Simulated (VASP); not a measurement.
The system is Li33Cl32 (a cell with a defect).

```
CELL_PARAMETERS angstrom
10.13271 0.00000 0.00000
0.00000 10.13271 0.00000
0.00000 0.00000 10.13271
ATOMIC_POSITIONS crystal
Cl 0.24666 0.99792 0.99832
Cl 0.24388 0.99398 0.49830
Cl 0.24399 0.49770 0.99471
Cl 0.22673 0.49261 0.49280
Cl 0.74882 0.99814 0.99860
Cl 0.75139 0.00176 0.49874
Cl 0.75150 0.49816 0.00255
Cl 0.76966 0.50367 0.50377
Cl 0.99765 0.24687 0.99841
Cl 0.99382 0.24427 0.49827
Cl 0.99784 0.74904 0.99862
Cl 0.00172 0.75172 0.49878
Cl 0.49756 0.24424 0.99453
Cl 0.49197 0.22594 0.49282
Cl 0.49800 0.75169 0.00247
Cl 0.50296 0.76884 0.50385
Cl 0.99754 0.99788 0.24744
Cl 0.99783 0.99814 0.74958
Cl 0.99401 0.49774 0.24474
Cl 0.00176 0.49817 0.75229
Cl 0.49753 0.99399 0.24463
Cl 0.49799 0.00171 0.75217
Cl 0.49196 0.49264 0.22732
Cl 0.50300 0.50369 0.77029
Cl 0.24824 0.24832 0.24902
Cl 0.24836 0.24856 0.74644
Cl 0.24828 0.74610 0.24902
Cl 0.24954 0.74745 0.74800
Cl 0.74567 0.24857 0.24917
Cl 0.74706 0.24991 0.74782
Cl 0.74722 0.74743 0.25035
Cl 0.74719 0.74730 0.74793
Li 0.99768 0.99789 0.99847
Li 0.99764 0.99794 0.49856
Li 0.99776 0.49804 0.99852
Li 0.99809 0.49777 0.49830
Li 0.49777 0.99788 0.99837
Li 0.49758 0.99744 0.49837
Li 0.49755 0.49788 0.99875
Li 0.56753 0.56690 0.56816
Li 0.24734 0.24757 0.99696
Li 0.23382 0.23406 0.50092
Li 0.24767 0.74800 0.99865
Li 0.25320 0.74236 0.49855
Li 0.74774 0.24788 0.99860
Li 0.74152 0.25403 0.49855
Li 0.74821 0.74847 0.00003
Li 0.76168 0.76178 0.49567
Li 0.24736 0.99639 0.24811
Li 0.24769 0.99803 0.74849
Li 0.23397 0.50044 0.23469
Li 0.25351 0.49801 0.74279
Li 0.74774 0.99807 0.24848
Li 0.74818 0.99950 0.74896
Li 0.74199 0.49802 0.25432
Li 0.76180 0.49506 0.76263
Li 0.99620 0.24757 0.24812
Li 0.99788 0.24789 0.74850
Li 0.99787 0.74799 0.24844
Li 0.99927 0.74847 0.74895
Li 0.50028 0.23403 0.23449
Li 0.49775 0.25396 0.74235
Li 0.49784 0.74231 0.25401
Li 0.49492 0.76174 0.76239
Li 0.42921 0.42863 0.42985
```

Base run:

```yaml
Program: VASP 6.6.1
Functional: PBEsol
Potentials_or_basis: VASP PAW PBE potentials, release 64 (Cl, Li_sv)
Cutoff: 650 eV
k_mesh: 1 × 1 × 1, shifted
Occupations: fermi-dirac, width 0.05 eV
Spin: collinear spin
```

Its results: band gap on the k mesh 0.92 eV; pressure 1.0 GPa; net moment 1.00 μB per cell; site moments Cl +0.00, +0.01, -0.00 (each value once); Li +0.00, +0.06 (each value once) μB; largest force 0.011 eV/Å.

Task: The run is repeated on the same cell with these changes: functional from PBEsol to r2SCAN; cutoff from 650 eV to 720 eV. What comes out?

Result: Band gap on the k mesh 1.50 eV; pressure 1.7 GPa; net moment 1.00 μB per cell; site moments Cl +0.00, +0.01, -0.00 (each value once); Li +0.00, +0.04, -0.00 (each value once) μB; largest force 0.045 eV/Å.

Caveats: the PAW data sets were made with another functional, which shifts forces and pressure a little.

A k mesh can miss the band edges.

Wall times with 65 atoms in the input: PBEsol single point, 4.4 min; r2SCAN single point, 16 min. They ran on 4 MPI ranks of Intel Xeon Platinum 8488C (Sapphire Rapids). Launch command: `mpirun -np 4 vasp_std > vasp.out`. This isn't a like-for-like benchmark. The hosts were shared with other jobs, which can slow a run.
